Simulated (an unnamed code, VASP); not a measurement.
Zr3W4Se in VASP and in the unnamed code

File INCAR:

```
SYSTEM = Zr3W4Se
  PREC = Accurate
  ENCUT = 520
  EDIFF = 1E-6
  ISMEAR = 0
  SIGMA = 0.2
  LREAL = .FALSE.
  LASPH = .TRUE.
  NELM = 60
  ALGO = Normal
  ISIF = 2
  LWAVE = .FALSE.
  LCHARG = .FALSE.
  GGA = PE
  NBANDS = 59
```

The input KPOINTS:

```
Automatic mesh
0
G
  6 6 2
  0 0 0
```

POSCAR

```
Zr3W4Se
1.0
    3.2307405998      0.0000000000      0.0000000000
    0.0000000000      3.2307405998      0.0000000000
    0.0000000000      0.0000000000     14.3494785807
Zr W Se
3 4 1
Direct
    0.5000000000      0.5000000000      0.8605281425
    0.0000000000      0.0000000000      0.2828234627
    0.5000000000      0.5000000000      0.1244058052
    0.5000000000      0.5000000000      0.4097917181
    0.0000000000      0.0000000000      0.5133796891
    0.5000000000      0.5000000000      0.6290221116
    0.0000000000      0.0000000000      0.7318890975
    0.0000000000      0.0000000000      0.0031599732
```

Input for the unnamed code:

```yaml
crystal:
  lattice:
    - [3.2307405998, 0.0, 0.0]
    - [0.0, 3.2307405998, 0.0]
    - [0.0, 0.0, 14.3494785807]
  atoms:
    - { symbol: Zr, position: [0.5, 0.5, 0.8605281425] }
    - { symbol: Zr, position: [0.0, 0.0, 0.2828234627] }
    - { symbol: Zr, position: [0.5, 0.5, 0.1244058052] }
    - { symbol: W, position: [0.5, 0.5, 0.4097917181] }
    - { symbol: W, position: [0.0, 0.0, 0.5133796891] }
    - { symbol: W, position: [0.5, 0.5, 0.6290221116] }
    - { symbol: W, position: [0.0, 0.0, 0.7318890975] }
    - { symbol: Se, position: [0.0, 0.0, 0.0031599732] }
basis:
  ecutwfc: 420
kpoints:
  mp_grid: { grid: [6, 6, 2] }
hamiltonian:
  xc: pbe
scf:
  occupations: { method: gaussian, width: 0.2 }
  lower_state_search: "off"
output:
  forces: true
  stress: true
  eigenvalues: true
```

Alike in both runs: task single point; functional PBE; k mesh 6 × 6 × 2; occupations gaussian, width 0.2 eV; no spin polarisation.

|  | VASP | unnamed code |
| --- | --- | --- |
| version | VASP 6.6.1 | unnamed code |
| potentials or method | VASP PAW PBE potentials, release 64 (Zr_sv, W_sv, Se) | scalar-relativistic, plane waves, PAW |
| plane-wave cutoff (eV) | 520 | 420 |
| valence electrons in the cell | 98 | 108 |

```csv
,VASP,unnamed code,unnamed code less VASP
gap on the k mesh at the Fermi level (eV),none,none,-
pressure (GPa),0.4,0.1,-0.23
"traceless stress, the component that is largest in VASP (GPa)",-0.21,-0.19,+0.013
rms of the force components (eV/Å),0.026,0.026,-0.0007
```

Atom by atom the forces differ by 0.008 eV/Å (rms over components). A gap of «none» marks a metal or a gap that the smearing closes. With one functional, cell and mesh, what is left measures potentials, basis and numerics. VASP's potentials hold 98 valence electrons a cell and the unnamed code's 108, so a difference there can come from the potentials and not from the codes.

Spin-orbit coupling is off throughout.

Cost of the runs:

|  | VASP | unnamed code |
| --- | --- | --- |
| wall time | not given | 10 s |
| run on | 1 core | 1 thread |
| processor | Intel Xeon 6975P-C (Granite Rapids) | Intel Xeon 6975P-C (Granite Rapids) |
| launch command | `mpirun -np 1 vasp_std > vasp.out` | `dft run input.yaml --threads 1 --pin off --max-ram 2560MiB --backend cpu --events-out ev --progress --plain --runs-dir out` |

Each time is that of a single run on a host shared with other jobs, which can slow it. A time includes anything else that the run computed. The unnamed code was a development build.
